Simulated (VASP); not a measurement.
# BO in VASP: notebook

The runs below take BO through single point, with PBE.

Everything below comes from runs of VASP 6.6.1. Logs are shortened: lines on timing, memory, paths and dates and some standing lists are left out, and cuts for length are marked.

**1. The cell of the first run**

The cell holds a sheet with vacuum, 2 atoms: a = 2.341 Å, b = 2.341 Å, c = 23.800 Å, α = 90.00°, β = 90.00°, γ = 90.00°.

The cell was generated, and may not be a known phase.

**2. Single point, PBE**

The input, INCAR:

```
SYSTEM = BO
PREC = Accurate
ENCUT = 520
EDIFF = 1E-6
ISMEAR = 0
SIGMA = 0.1
LREAL = .FALSE.
LASPH = .TRUE.
NELM = 120
ALGO = Normal
ISIF = 2
LWAVE = .FALSE.
LCHARG = .FALSE.
LDIPOL = .TRUE.
IDIPOL = 3
DIPOL = 0.5 0.5 0.294
GGA = PE
NBANDS = 12
GGA_COMPAT = .FALSE.
NELMDL = -8
```

The input, KPOINTS:

```
Automatic mesh
0
G
  24 24 1
  0 0 0
```

The input, POSCAR:

```
BO
1.0
    2.3413688212      0.0000000000      0.0000000000
    0.0000000000      2.3413688212      0.0000000000
    0.0000000000      0.0000000000     23.8000000000
B O
1 1
Direct
    0.0000000000      0.0000000000      0.2941176471
    0.5000000000      0.5000000000      0.2941176471
```

Potentials or basis: VASP PAW PBE potentials, release 64 (B, O).

On the command line:

```
$ cat potpaw_PBE.64/B/POTCAR potpaw_PBE.64/O/POTCAR > POTCAR
$ mpirun -np 1 vasp_std > vasp.out
```

OUTCAR:

```text
SYSTEM = BO
   PREC = Accurate
   ENCUT = 520
   EDIFF = 1E-6
   ISMEAR = 0
   LREAL = .FALSE.
   LASPH = .TRUE.
   NELM = 120
   ISIF = 2
   GGA = PE
   NELMDL = -8

 ion  position               nearest neighbor table
   1  0.000  0.000  0.294-   2 1.66   2 1.66   2 1.66   2 1.66
   2  0.500  0.500  0.294-   1 1.66   1 1.66   1 1.66   1 1.66

  LATTYP: Found a simple tetragonal cell.
 ALAT       =     2.3413688212
 C/A-ratio  =    10.1649939918

  Lattice vectors:

 A1 = (   2.3413688212,   0.0000000000,   0.0000000000)
 A2 = (   0.0000000000,   2.3413688212,   0.0000000000)
 A3 = (   0.0000000000,   0.0000000000,  23.8000000000)

Analysis of symmetry for initial positions (statically):
=====================================================================
 Subroutine PRICEL returns:
 Original cell was already a primitive cell.

 Routine SETGRP: Setting up the symmetry group for a
 simple tetragonal supercell.

 Subroutine GETGRP returns: Found 16 space group operations
 (whereof  8 operations were pure point group operations)
 out of a pool of 16 trial point group operations.

The static configuration has the point symmetry C_4v.
 The point group associated with its full space group is D_4h.

Analysis of symmetry for dynamics (positions and initial velocities):
=====================================================================
 Subroutine PRICEL returns:
 Original cell was already a primitive cell.

 Routine SETGRP: Setting up the symmetry group for a
 simple tetragonal supercell.

 Subroutine GETGRP returns: Found 16 space group operations
 (whereof  8 operations were pure point group operations)
 out of a pool of 16 trial point group operations.

The dynamic configuration has the point symmetry C_4v.
 The point group associated with its full space group is D_4h.

 Subroutine INISYM returns: Found 16 space group operations
 (whereof  8 operations are pure point group operations),
 and found     1 'primitive' translations

----------------------------------------------------------------------------------------

                                     Primitive cell

  volume of cell :     130.4718

  direct lattice vectors                    reciprocal lattice vectors
     2.341368821  0.000000000  0.000000000     0.427100588  0.000000000  0.000000000
     0.000000000  2.341368821  0.000000000     0.000000000  0.427100588  0.000000000
     0.000000000  0.000000000 23.800000000     0.000000000  0.000000000  0.042016807

[... 99 lines left out ...]
   EFERMI_NEDOS =   21; number of points for ismear=-14 and -15
   IALGO  =     38    algorithm
   IMIX   =      4    mixing-type and parameters
     AMIX     =   0.40;   BMIX     =  1.00
     AMIX_MAG =   1.60;   BMIX_MAG =  1.00
  volume/ion in A,a.u.               =      65.24       440.23
  Fermi-wavevector in a.u.,A,eV,Ry     =   0.671403  1.268768  6.133266  0.450782
  Thomas-Fermi vector in A             =   1.747212
   LORBIT       =      0    0 simple, 1 ext, 2 COOP (PROOUT), +10 PAW based schemes
   GGA     = PE    functional components
   LHFCALC =     F    Hartree Fock is set to
   AEXX    =    0.0000 exact exchange contribution
   IVDW    =     0    specifies the selected vdW correction
   LEPSILON=     F    determine dielectric tensor
   LRPA    =     F    only Hartree local field effects (RPA)
 non-spin polarized calculation
 Gauss-broadening in eV      SIGMA  =   0.10
  energy-cutoff  :      520.00
  volume of cell :      130.47
 maximum number of plane-waves:      3547
 NGX is ok and might be reduce to    18

 dipolmoment           0.000000      0.000000     -0.000025 electrons x Angstroem

 number of electron       9.0000001 magnetization

 dipolmoment           0.000000      0.000000      0.000002 electrons x Angstroem

 Free energy of the ion-electron system (eV)
  ---------------------------------------------------
  ext. energy  EPLUGINS =         0.00000000
  ---------------------------------------------------
  free energy    TOTEN  =       -10.82357614 eV

  energy without entropy =      -10.81892095  energy(sigma->0) =      -10.82124854

 E-fermi :  -1.7579     XC(G=0):  -1.9933

 val. band max:       -1.7809644556   @ k =   0.3750   0.2917   0.0000
 cond. band min:      -1.7518110321   @ k =   0.1667   0.0000   0.0000
 fundamental gap:      0.0291534235
 Fermi energy:        -1.7579243763

 k-point     1 :       0.0000    0.0000    0.0000
  band No.  band energies     occupation
      1     -27.5276      2.00000
      2     -11.8035      2.00000
      3      -9.7786      2.00000
      4      -9.7786      2.00000
      5      -2.9096      2.00000
      6      -0.0934      0.00000
      7       0.7848      0.00000
      8       1.3832      0.00000
      9       1.4246      0.00000
     10       2.2311      0.00000
     11       2.4083      0.00000
     12       3.6303      0.00000
[... 331 lines left out ...]
 k-point    24 :       0.4583    0.0417    0.0000
  band No.  band energies     occupation
      1     -25.6458      2.00000
      2     -16.2629      2.00000
      3      -8.8816      2.00000
      4      -7.8943      2.00000
      5      -2.7435      2.00000
      6       2.1001      0.00000
      7       2.8004      0.00000
      8       4.0974      0.00000
      9       6.3134      0.00000
     10       6.3224      0.00000
     11       7.1680      0.00000
     12       7.5287      0.00000

 [... further k-points ...]

------------------------ aborting loop because EDIFF is reached ----------------------------------------

 vacuum level on the upper side and lower side of the slab       (xc-potential included)        -0.006        -0.006

  FORCE on cell =-STRESS in cart. coord.  units (eV):
  Direction    XX          YY          ZZ          XY          YZ          ZX
  --------------------------------------------------------------------------------------
  -------------------------------------------------------------------------------------
  Total        0.0087249      0.0087249     -0.0290714      0.0000000      0.0000000      0.0000000
  in kB        0.1071409      0.1071409     -0.3569928      0.0000000      0.0000000      0.0000000
  external PRESSURE =      -0.0475703 kB  Pullay stress =       0.0000000 kB

 VOLUME and BASIS-vectors are now :
 -----------------------------------------------------------------------------
  energy-cutoff  :      520.00
  volume of cell :      130.47
      direct lattice vectors                 reciprocal lattice vectors
     2.341368821  0.000000000  0.000000000     0.427100588  0.000000000  0.000000000
     0.000000000  2.341368821  0.000000000     0.000000000  0.427100588  0.000000000
     0.000000000  0.000000000 23.800000000     0.000000000  0.000000000  0.042016807

 POSITION                                       TOTAL-FORCE (eV/Angst)
 -----------------------------------------------------------------------------------
      0.00000      0.00000      7.00000        -0.000000      0.000000     -0.000000
      1.17068      1.17068      7.00000         0.000000     -0.000000      0.000000
 -----------------------------------------------------------------------------------
    total drift:                                0.000000      0.000000      0.000003

  FREE ENERGIE OF THE ION-ELECTRON SYSTEM (eV)
  ---------------------------------------------------
  free  energy   TOTEN  =       -10.8235761383 eV

  energy  without entropy=      -10.8189209502  energy(sigma->0) =      -10.82124854

 vacuum level on the upper side and lower side of the slab         1.300         1.300
```

It took 2.8 min on 1 thread of Intel Xeon 8481C, shared host; peak memory 0.31 GiB.

Results:

```yaml
Free_energy: -10.8236 eV
Band_gap_on_the_k_mesh: zero (an odd number of electrons rules out a gap without spin polarisation)
```

Caveat: an odd number of electrons without spin polarisation forces a metal; a magnetic or distorted state may lie lower.

**3. Single point, PBE, collinear spin, ferromagnetic start**

This run uses another cell than the first one.

The input, INCAR:

```
SYSTEM = BO
  PREC = Accurate
  ENCUT = 520
  EDIFF = 1E-6
  ISMEAR = 0
  SIGMA = 0.1
  LREAL = .FALSE.
  LASPH = .TRUE.
  NELM = 200
  ALGO = Normal
  ISIF = 2
  LWAVE = .FALSE.
  LCHARG = .TRUE.
  ISPIN = 2
  MAGMOM = 0 1
  LORBIT = 11
  LDIPOL = .TRUE.
  IDIPOL = 3
  DIPOL = 0.5 0.5 0.294
  GGA = PE
  LELF = .TRUE.
  LVHAR = .TRUE.
  LVACPOTAV = .TRUE.
  NBANDS = 16
  GGA_COMPAT = .FALSE.
  NELMDL = -8
```

The input, KPOINTS:

```
regular mesh
0
G
  8 8 1
  0 0 0
```

The input, POSCAR:

```
BO
1.0
    2.3678315803      0.0000000000      0.0000000000
    0.0000000000      2.3678315803      0.0000000000
    0.0000000000      0.0000000000     23.8000000000
B O
1 1
Direct
    0.0000000000      0.0000000000      0.2941176471
    0.5000000000      0.5000000000      0.2941176471
```

Potentials or basis: VASP PAW PBE potentials, release 64 (B, O).

On the command line:

```
$ cat potpaw_PBE.64/B/POTCAR potpaw_PBE.64/O/POTCAR > POTCAR
$ mpirun -np 1 vasp_std > vasp.out
```

Wall time 1.9 min (1 thread of Intel Xeon 8481C, shared host); peak memory 0.29 GiB.

Results (log left out):

| Item | Value |
| --- | --- |
| Free energy | -10.8096 eV |
| Net moment | 0.56 μB per cell |
| Site moments | B +0.29; O +0.01 μB |
| Valence electrons inside the program's atomic spheres | B 1.58; O 5.05 |

Levels at points of the mesh, in eV from the Fermi level:
Spin up:
| k point | band 2 | band 3 | band 4 | band 5 | band 6 | band 7 | band 8 | band 9 |
| --- | --- | --- | --- | --- | --- | --- | --- | --- |
| (0.00, 0.00, 0.00) | -9.87 | -7.79 | -7.79 | -1.64 | 1.54 | 2.53 | 3.11 | 3.23 |
| (0.50, 0.00, 0.00) | -14.37 | -6.79 | -5.70 | -1.66 | 3.83 | 4.42 | 4.65 | 8.50 |
| (0.50, 0.50, 0.00) | -13.01 | -13.01 | -5.56 | -3.08 | 1.31 | 10.38 | 10.38 | 10.98 |
Spin down:
| k point | band 1 | band 2 | band 3 | band 4 | band 5 | band 6 | band 7 | band 8 | band 9 |
| --- | --- | --- | --- | --- | --- | --- | --- | --- | --- |
| (0.00, 0.00, 0.00) | -25.24 | -9.38 | -7.70 | -7.70 | -0.72 | 2.07 | 2.80 | 3.50 | 3.50 |
| (0.50, 0.00, 0.00) | -23.45 | -14.04 | -6.68 | -5.69 | -0.09 | 4.23 | 5.14 | 5.41 | 8.63 |
| (0.50, 0.50, 0.00) | -21.27 | -12.87 | -12.87 | -5.49 | -1.92 | 3.26 | 10.93 | 10.93 | 11.36 |

The gap in the log of VASP goes by the Fermi energy; the results here count the filled bands.